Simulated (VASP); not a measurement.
Write the native input for VASP 6.6.1 that does the following.

```yaml
Task: relaxation of cell and atoms
Functional: PBE
Potentials_or_basis: VASP PAW PBE potentials, release 64 (Gd, N)
Cutoff: 800 eV
k_mesh: 6 × 6 × 6
Occupations: gaussian, width 0.1 eV
Spin: collinear spin, ferromagnetic start
Starting_moments: "[7.0, 0.0] μB"
Dipole_correction: no
Second_try: crashed
Further_INCAR_settings: ALGO = All; EDIFF = 1e-07; IBRION = 2; EDIFFG = -0.04; NSW = 90; ISIF = 3
```

The structure of GdN lies in POSCAR:

```
GdN
1.0
    3.3767034300      0.0000000000      0.0000000000
    0.0000000000      3.3767034300      0.0000000000
    0.0000000000      0.0000000000      3.3767034300
Gd N
1 1
Direct
    0.5000000000      0.5000000000      0.5000000000
    0.0000000000      0.0000000000      0.0000000000
```

The cell was generated, and may not be a known phase.

The input as run:

INCAR

```
SYSTEM = GdN
ALGO = All ; EDIFF = 1E-7
EDIFFG = -0.04 ; ENCUT = 800
GGA = PE ; GGA_COMPAT = .False.
IBRION = 2 ; ISEARCH = 1
ISIF = 3 ; ISMEAR = 0
ISPIN = 2 ; KPAR = 4
LASPH = .True. ; LCHARG = .False.
LMAXMIX = 6 ; LORBIT = 11
LREAL = .False. ; LWAVE = .False.
MAGMOM = 7 0 ; NELM = 300
NELMIN = 4 ; NSW = 90
PREC = Accurate ; SIGMA = 0.1
```

KPOINTS

```
k-points
0
Gamma
  6 6 6
  0 0 0
```

Potentials or basis: VASP PAW PBE potentials, release 64 (Gd, N).

Command:

```console
$ cat potpaw_PBE.64/Gd/POTCAR potpaw_PBE.64/N/POTCAR > POTCAR
$ mpirun -np 4 vasp_std > vasp.out
```

It gave:

- Relaxed volume: 13.99 Å³/atom
- Relaxed cell: a = 3.036 Å, b = 3.036 Å, c = 3.036 Å, α = 90.00°, β = 90.00°, γ = 90.00°
- Space group after relaxing (to 0.1 Å): Pm-3m (No. 221)
- Energy gained by relaxing: 497.2 meV/atom
- Ionic steps: 3
- Pressure after relaxing: -0.1 GPa
- Band gap on the k mesh: zero (filled and empty bands overlap)
- Net moment: -6.99 μB per cell
- Site moments: Gd -6.78; N +0.04 μB
- Valence electrons inside the program's atomic spheres: Gd 15.29; N 3.56

Caveat: the volume moved by over 15 % at a fixed basis, so the end points are rough; spin-orbit coupling is left out, which moves the levels of the heavy elements; a cell with one magnetic atom can't hold antiferromagnetic order, which such compounds often take; semilocal functionals describe open f shells poorly, which spoils levels, moments and volumes.

Wall time 16 min on 4 MPI ranks on Intel(R) Xeon(R) Platinum 8259CL CPU @ 2.50GHz (Skylake/Cascade Lake), with other jobs on the host, peak memory 0.29 GiB a rank.
